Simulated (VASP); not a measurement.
# AcSb3 (Pm-3m) in VASP: a series of runs, part 2 of 2

VASP 6.6.1. The steps go on from the part before.

## 3. Single point, PBEsol (27.37 Å³/atom)

This run uses another cell than the first one, of 27.37 Å³/atom.

File INCAR:

```
SYSTEM = AcSb3
PREC = Accurate ; ENCUT = 500
EDIFF = 1E-6 ; ISMEAR = 0
SIGMA = 0.05 ; LREAL = .FALSE.
LASPH = .TRUE. ; NELM = 200
ALGO = Normal ; ISIF = 2
LWAVE = .FALSE. ; LCHARG = .TRUE.
GGA = PS ; LELF = .TRUE.
LVHAR = .TRUE. ; NBANDS = 21
GGA_COMPAT = .FALSE. ; LMAXMIX = 6
```

File KPOINTS:

```
Automatic mesh
0
G
  6 6 6
  0 0 0
```

File POSCAR:

```
AcSb3
1.0
    4.7840181527      0.0000000000      0.0000000000
    0.0000000000      4.7840181527      0.0000000000
    0.0000000000      0.0000000000      4.7840181527
Ac Sb
1 3
Direct
    0.0000000000      0.0000000000      0.0000000000
    0.0000000000      0.5000000000      0.5000000000
    0.5000000000      0.5000000000      0.0000000000
    0.5000000000      0.0000000000      0.5000000000
```

Potentials or basis: VASP PAW PBE potentials, release 64 (Ac, Sb).

The run is started by

```sh
$ cat potpaw_PBE.64/Ac/POTCAR potpaw_PBE.64/Sb/POTCAR > POTCAR
$ mpirun -np 1 vasp_std > vasp.out
```

OUTCAR:

```text
SYSTEM = AcSb3
   PREC = Accurate
   ENCUT = 500
   EDIFF = 1E-6
   ISMEAR = 0
   LREAL = .FALSE.
   LASPH = .TRUE.
   NELM = 200
   ISIF = 2
   GGA = PS

 ion  position               nearest neighbor table
   1  0.000  0.000  0.000-   2 3.38   3 3.38   4 3.38   2 3.38   4 3.38   2 3.38   3 3.38   2 3.38
                             3 3.38   4 3.38   4 3.38   3 3.38
   2  0.000  0.500  0.500-   1 3.38   3 3.38   4 3.38   1 3.38   3 3.38   1 3.38   4 3.38   1 3.38
                             3 3.38   4 3.38   3 3.38   4 3.38
   3  0.500  0.500  0.000-   1 3.38   2 3.38   4 3.38   2 3.38   4 3.38   1 3.38   4 3.38   4 3.38
                             1 3.38   2 3.38   2 3.38   1 3.38
   4  0.500  0.000  0.500-   1 3.38   2 3.38   3 3.38   1 3.38   3 3.38   2 3.38   3 3.38   3 3.38
                             1 3.38   2 3.38   1 3.38   2 3.38

  LATTYP: Found a simple cubic cell.
 ALAT       =     4.7840181527

  Lattice vectors:

 A1 = (   4.7840181527,   0.0000000000,   0.0000000000)
 A2 = (   0.0000000000,   4.7840181527,   0.0000000000)
 A3 = (   0.0000000000,   0.0000000000,   4.7840181527)

Analysis of symmetry for initial positions (statically):
=====================================================================
 Subroutine PRICEL returns:
 Original cell was already a primitive cell.

 Routine SETGRP: Setting up the symmetry group for a
 simple cubic supercell.

 Subroutine GETGRP returns: Found 48 space group operations
 (whereof 48 operations were pure point group operations)
 out of a pool of 48 trial point group operations.

The static configuration has the point symmetry O_h .

Analysis of symmetry for dynamics (positions and initial velocities):
=====================================================================
 Subroutine PRICEL returns:
 Original cell was already a primitive cell.

 Routine SETGRP: Setting up the symmetry group for a
 simple cubic supercell.

 Subroutine GETGRP returns: Found 48 space group operations
 (whereof 48 operations were pure point group operations)
 out of a pool of 48 trial point group operations.

The dynamic configuration has the point symmetry O_h .

[... 119 lines left out ...]
  Fermi-wavevector in a.u.,A,eV,Ry     =   1.013771  1.915749 13.983133  1.027731
  Thomas-Fermi vector in A             =   2.146959
   LORBIT       =      0    0 simple, 1 ext, 2 COOP (PROOUT), +10 PAW based schemes
   GGA     = PS    functional components
   LHFCALC =     F    Hartree Fock is set to
   AEXX    =    0.0000 exact exchange contribution
   IVDW    =     0    specifies the selected vdW correction
   LEPSILON=     F    determine dielectric tensor
   LRPA    =     F    only Hartree local field effects (RPA)
 non-spin polarized calculation
 Gauss-broadening in eV      SIGMA  =   0.05
  energy-cutoff  :      500.00
  volume of cell :      109.49
 maximum number of plane-waves:      2801
 NGX is ok and might be reduce to    36
   NGX = 17   NGY = 17   NGZ = 17

 number of electron      26.0000003 magnetization

 Free energy of the ion-electron system (eV)
  ---------------------------------------------------
  ext. energy  EPLUGINS =         0.00000000
  ---------------------------------------------------
  free energy    TOTEN  =       -20.60340690 eV

  energy without entropy =      -20.59977693  energy(sigma->0) =      -20.60159192

 E-fermi :   8.9050     XC(G=0): -10.6287

 val. band max:        8.8927766739   @ k =   0.1667   0.1667   0.1667
 cond. band min:       8.9109828614   @ k =   0.5000   0.5000   0.1667
 fundamental gap:      0.0182061875
 Fermi energy:         8.9049963435

 k-point     1 :       0.0000    0.0000    0.0000
  band No.  band energies     occupation
      1     -26.1355      2.00000
      2      -6.0967      2.00000
      3      -6.0967      2.00000
      4      -6.0967      2.00000
      5      -3.1891      2.00000
      6       1.0937      2.00000
[... 469 lines left out ...]
     20      13.0184      0.00000
     21      13.0185      0.00000

------------------------ aborting loop because EDIFF is reached ----------------------------------------

  FORCE on cell =-STRESS in cart. coord.  units (eV):
  Direction    XX          YY          ZZ          XY          YZ          ZX
  --------------------------------------------------------------------------------------
  -------------------------------------------------------------------------------------
  Total        1.9833195      1.9833195      1.9833195      0.0000000     -0.0000000     -0.0000000
  in kB       29.0218303     29.0218303     29.0218303      0.0000000     -0.0000000     -0.0000000
  external PRESSURE =      29.0218303 kB  Pullay stress =       0.0000000 kB

 VOLUME and BASIS-vectors are now :
 -----------------------------------------------------------------------------
  energy-cutoff  :      500.00
  volume of cell :      109.49
      direct lattice vectors                 reciprocal lattice vectors
     4.784018153  0.000000000  0.000000000     0.209029307  0.000000000  0.000000000
     0.000000000  4.784018153  0.000000000     0.000000000  0.209029307  0.000000000
     0.000000000  0.000000000  4.784018153     0.000000000  0.000000000  0.209029307

 POSITION                                       TOTAL-FORCE (eV/Angst)
 -----------------------------------------------------------------------------------
      0.00000      0.00000      0.00000         0.000000      0.000000      0.000000
      0.00000      2.39201      2.39201         0.000000      0.000000      0.000000
      2.39201      2.39201      0.00000         0.000000      0.000000      0.000000
      2.39201      0.00000      2.39201         0.000000      0.000000      0.000000
 -----------------------------------------------------------------------------------
    total drift:                               -0.000000     -0.000000      0.000000

  FREE ENERGIE OF THE ION-ELECTRON SYSTEM (eV)
  ---------------------------------------------------
  free  energy   TOTEN  =       -20.6034069027 eV

  energy  without entropy=      -20.5997769278  energy(sigma->0) =      -20.60159192
```

OSZICAR:

```text
N       E                     dE             d eps       ncg     rms          rms(c)
DAV:   1     0.180018325159E+03    0.18002E+03   -0.91055E+03   840   0.102E+03
DAV:   2     0.268772829883E+01   -0.17733E+03   -0.17306E+03   880   0.237E+02
DAV:   3    -0.195494560858E+02   -0.22237E+02   -0.21597E+02  1329   0.776E+01
DAV:   4    -0.207867596180E+02   -0.12373E+01   -0.12304E+01  1488   0.195E+01
DAV:   5    -0.208083988792E+02   -0.21639E-01   -0.21607E-01  1192   0.232E+00    0.161E+01
DAV:   6    -0.206431351092E+02    0.16526E+00   -0.23619E-01  1153   0.191E+00    0.925E+00
DAV:   7    -0.206091274956E+02    0.34008E-01   -0.20550E-01  1070   0.184E+00    0.421E-01
DAV:   8    -0.206035789134E+02    0.55486E-02   -0.51346E-02  1089   0.107E+00    0.237E-01
DAV:   9    -0.206034102161E+02    0.16870E-03   -0.40066E-03  1331   0.352E-01    0.931E-02
DAV:  10    -0.206034297143E+02   -0.19498E-04   -0.26834E-04  1208   0.874E-02    0.641E-02
DAV:  11    -0.206034087355E+02    0.20979E-04   -0.16353E-04  1156   0.621E-02    0.261E-02
DAV:  12    -0.206034073806E+02    0.13549E-05   -0.13604E-05  1171   0.221E-02    0.314E-03
DAV:  13    -0.206034069027E+02    0.47793E-06   -0.37506E-07   769   0.460E-03
   1 F= -.20603407E+02 E0= -.20601592E+02  d E =-.362997E-02
```

stdout:

```text
POSCAR found type information on POSCAR AcSb
 POSCAR found :  2 types and       4 ions
 scaLAPACK will be used
 -----------------------------------------------------------------------------
|                                                                             |
|                                                                             |
|     You enforced a specific xc type in the INCAR file but a different       |
|     I HOPE YOU KNOW WHAT YOU ARE DOING!                                     |
|                                                                             |
 -----------------------------------------------------------------------------

 LDA part: xc-table for (Slater+PW92), standard interpolation
 POSCAR, INCAR and KPOINTS ok, starting setup
 FFT: planning ... GRIDC
 FFT: planning ... GRID_SOFT
 FFT: planning ... GRID
 WAVECAR not read
 entering main loop
```

Run time: 65 s. Hardware: 1 thread of Intel Xeon 8259CL, shared host; peak memory 0.23 GiB.

Results:

* Free energy: -20.6034 eV
* Pressure: 2.9 GPa
* Band gap on the k mesh: zero (bands 13 and 14 overlap by 3.25 eV)

Caveat: the PAW data sets were made with another functional, which shifts forces and pressure a little; spin-orbit coupling is left out, which moves the levels of the heavy elements.

## 4. Single point, PBEsol (27.94 Å³/atom)

This run uses another cell than the first one, of 27.94 Å³/atom.

File INCAR:

```
  PREC = Accurate
  ENCUT = 500
  EDIFF = 1E-6
  ISMEAR = 0
  SIGMA = 0.05
  LREAL = False
  LASPH = True
  NELM = 200
  ALGO = Normal
  ISIF = 2
  LWAVE = False
  LCHARG = False
  GGA = PS
  NBANDS = 21
  GGA_COMPAT = False
  LMAXMIX = 6
```

File KPOINTS:

```
Automatic mesh
0
Gamma
  6 6 6
```

File POSCAR:

```
AcSb3
1.0
    4.8170124239      0.0000000000      0.0000000000
    0.0000000000      4.8170124239      0.0000000000
    0.0000000000      0.0000000000      4.8170124239
Ac Sb
1 3
Direct
    0.0000000000      0.0000000000      0.0000000000
    0.0000000000      0.5000000000      0.5000000000
    0.5000000000      0.5000000000      0.0000000000
    0.5000000000      0.0000000000      0.5000000000
```

Potentials or basis: VASP PAW PBE potentials, release 64 (Ac, Sb).

The run is started by

```sh
$ cat potpaw_PBE.64/Ac/POTCAR potpaw_PBE.64/Sb/POTCAR > POTCAR
$ mpirun -np 1 vasp_std > vasp.out
```

OUTCAR:

```text
PREC = Accurate
   ENCUT = 500
   EDIFF = 1E-6
   ISMEAR = 0
   LREAL = False
   LASPH = True
   NELM = 200
   ISIF = 2
   GGA = PS

 ion  position               nearest neighbor table
   1  0.000  0.000  0.000-   2 3.41   3 3.41   4 3.41   2 3.41   4 3.41   2 3.41   3 3.41   2 3.41
                             3 3.41   4 3.41   4 3.41   3 3.41
   2  0.000  0.500  0.500-   1 3.41   3 3.41   4 3.41   1 3.41   3 3.41   1 3.41   4 3.41   1 3.41
                             3 3.41   4 3.41   3 3.41   4 3.41
   3  0.500  0.500  0.000-   1 3.41   2 3.41   4 3.41   2 3.41   4 3.41   1 3.41   4 3.41   4 3.41
                             1 3.41   2 3.41   2 3.41   1 3.41
   4  0.500  0.000  0.500-   1 3.41   2 3.41   3 3.41   1 3.41   3 3.41   2 3.41   3 3.41   3 3.41
                             1 3.41   2 3.41   1 3.41   2 3.41

  LATTYP: Found a simple cubic cell.
 ALAT       =     4.8170124239

  Lattice vectors:

 A1 = (   4.8170124239,   0.0000000000,   0.0000000000)
 A2 = (   0.0000000000,   4.8170124239,   0.0000000000)
 A3 = (   0.0000000000,   0.0000000000,   4.8170124239)

Analysis of symmetry for initial positions (statically):
=====================================================================
 Subroutine PRICEL returns:
 Original cell was already a primitive cell.

 Routine SETGRP: Setting up the symmetry group for a
 simple cubic supercell.

 Subroutine GETGRP returns: Found 48 space group operations
 (whereof 48 operations were pure point group operations)
 out of a pool of 48 trial point group operations.

The static configuration has the point symmetry O_h .

Analysis of symmetry for dynamics (positions and initial velocities):
=====================================================================
 Subroutine PRICEL returns:
 Original cell was already a primitive cell.

 Routine SETGRP: Setting up the symmetry group for a
 simple cubic supercell.

 Subroutine GETGRP returns: Found 48 space group operations
[... 121 lines left out ...]
     AMIX     =   0.40;   BMIX     =  1.00
     AMIX_MAG =   1.60;   BMIX_MAG =  1.00
  volume/ion in A,a.u.               =      27.94       188.57
  Fermi-wavevector in a.u.,A,eV,Ry     =   1.006827  1.902627 13.792234  1.013701
  Thomas-Fermi vector in A             =   2.139594
   LORBIT       =      0    0 simple, 1 ext, 2 COOP (PROOUT), +10 PAW based schemes
   GGA     = PS    functional components
   LHFCALC =     F    Hartree Fock is set to
   AEXX    =    0.0000 exact exchange contribution
   IVDW    =     0    specifies the selected vdW correction
   LEPSILON=     F    determine dielectric tensor
   LRPA    =     F    only Hartree local field effects (RPA)
 non-spin polarized calculation
 Gauss-broadening in eV      SIGMA  =   0.05
  energy-cutoff  :      500.00
  volume of cell :      111.77
 maximum number of plane-waves:      2897
 NGX is ok and might be reduce to    36
   NGX = 17   NGY = 17   NGZ = 17

 number of electron      26.0000003 magnetization

 Free energy of the ion-electron system (eV)
  ---------------------------------------------------
  ext. energy  EPLUGINS =         0.00000000
  ---------------------------------------------------
  free energy    TOTEN  =       -20.63393413 eV

  energy without entropy =      -20.63048707  energy(sigma->0) =      -20.63221060

 E-fermi :   8.6326     XC(G=0): -10.5361

 val. band max:        8.6230776750   @ k =   0.1667   0.1667   0.1667
 cond. band min:       8.6420062033   @ k =   0.5000   0.5000   0.1667
 fundamental gap:      0.0189285283
 Fermi energy:         8.6325700739

 k-point     1 :       0.0000    0.0000    0.0000
  band No.  band energies     occupation
      1     -26.4434      2.00000
      2      -6.3739      2.00000
      3      -6.3739      2.00000
      4      -6.3739      2.00000
      5      -3.3093      2.00000
      6       0.8492      2.00000
[... 469 lines left out ...]
     20      12.6638      0.00000
     21      12.6638      0.00000

------------------------ aborting loop because EDIFF is reached ----------------------------------------

  FORCE on cell =-STRESS in cart. coord.  units (eV):
  Direction    XX          YY          ZZ          XY          YZ          ZX
  --------------------------------------------------------------------------------------
  -------------------------------------------------------------------------------------
  Total        0.9816760      0.9816760      0.9816760     -0.0000000     -0.0000000      0.0000000
  in kB       14.0716643     14.0716643     14.0716643     -0.0000000     -0.0000000      0.0000000
  external PRESSURE =      14.0716643 kB  Pullay stress =       0.0000000 kB

 VOLUME and BASIS-vectors are now :
 -----------------------------------------------------------------------------
  energy-cutoff  :      500.00
  volume of cell :      111.77
      direct lattice vectors                 reciprocal lattice vectors
     4.817012424  0.000000000  0.000000000     0.207597555  0.000000000  0.000000000
     0.000000000  4.817012424  0.000000000     0.000000000  0.207597555  0.000000000
     0.000000000  0.000000000  4.817012424     0.000000000  0.000000000  0.207597555

 POSITION                                       TOTAL-FORCE (eV/Angst)
 -----------------------------------------------------------------------------------
      0.00000      0.00000      0.00000         0.000000      0.000000      0.000000
      0.00000      2.40851      2.40851         0.000000      0.000000      0.000000
      2.40851      2.40851      0.00000         0.000000      0.000000      0.000000
      2.40851      0.00000      2.40851         0.000000      0.000000      0.000000
 -----------------------------------------------------------------------------------
    total drift:                               -0.000000      0.000000      0.000000

  FREE ENERGIE OF THE ION-ELECTRON SYSTEM (eV)
  ---------------------------------------------------
  free  energy   TOTEN  =       -20.6339341324 eV

  energy  without entropy=      -20.6304870747  energy(sigma->0) =      -20.63221060
```

It took 72 s on 1 thread of Intel Xeon 8259CL, shared host; peak memory 0.24 GiB.

Results:

| Property | Result |
| --- | --- |
| Free energy | -20.6339 eV |
| Pressure | 1.4 GPa |
| Band gap on the k mesh | zero (bands 13 and 14 overlap by 3.22 eV) |

Caveat: the PAW data sets were made with another functional, which shifts forces and pressure a little; spin-orbit coupling is left out, which moves the levels of the heavy elements.

## 5. Summary

```tsv
cell	k mesh	gap on the mesh (eV)	pressure (GPa)
a = 5.200 Å, 4 atoms	4 × 4 × 4	none	-8.5
a = 4.784 Å, 4 atoms	6 × 6 × 6	none	2.9
a = 4.817 Å, 4 atoms	6 × 6 × 6	none	1.4
```

Alike in all rows: task single point; level PBEsol; potentials or basis VASP PAW PBE potentials, release 64 (Ac, Sb); no spin polarisation; cutoff (eV) 500; smearing gaussian 0.05 eV.

Caveats: the PAW data sets were made with another functional, which shifts forces and pressure a little; spin-orbit coupling is left out, which moves the levels of the heavy elements; the cell stands under tension (at least some runs).

Absolute energies hang on the potentials; compare differences alone.

The gap in the log of VASP goes by the Fermi energy; the results here count the filled bands.